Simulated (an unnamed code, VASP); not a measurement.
## GaP in VASP and in the unnamed code

```
CELL_PARAMETERS angstrom
2.75256 2.75256 0.00000
-2.75256 2.75256 0.00000
0.23356 0.23356 5.50512
ATOMIC_POSITIONS crystal
Ga 0.99448 0.00000 0.00041
Ga 0.49448 0.50000 0.50041
P 0.50552 0.00000 0.74959
P 0.00552 0.50000 0.24959
```

Alike in both runs: task single point; functional PBE; k mesh 8 × 8 × 6; occupations gaussian, width 0.02 eV; no spin polarisation.

|  | VASP | unnamed code |
| --- | --- | --- |
| version | VASP 6.6.1 | unnamed code |
| potentials or method | VASP PAW PBE potentials, release 64 (Ga_d, P), cutoff 520 eV | scalar-relativistic, plane waves, PAW |
| valence electrons in the cell | 36 | 36 |

|  | VASP | unnamed code | unnamed code less VASP |
| --- | --- | --- | --- |
| gap on the k mesh at the Fermi level (eV) | 0.96 | 0.96 | +0.005 |
| least direct gap on the mesh (eV) | 1.26 | 1.26 | +0.004 |
| pressure (GPa) | 0.2 | 0.1 | -0.07 |
| traceless stress, the component that is largest in VASP (GPa) | -2.71 | -2.72 | -0.005 |

Time and hardware:

|  | VASP | unnamed code |
| --- | --- | --- |
| wall time | not given | 64 s |
| run on | 1 core | 1 thread |
| processor | Intel Xeon 8259CL | Arm Neoverse V2 |
| launch command | `mpirun -np 1 vasp_std > vasp.out` | `dft run input.yaml --threads 1 --pin off --max-ram 2560MiB --backend cpu --events-out ev --progress --plain --runs-dir out` |

Each run was timed once on a shared host, so it is rough. A run may also have computed things that aren't shown. The unnamed code was a development build. These times show the scale of the cost.
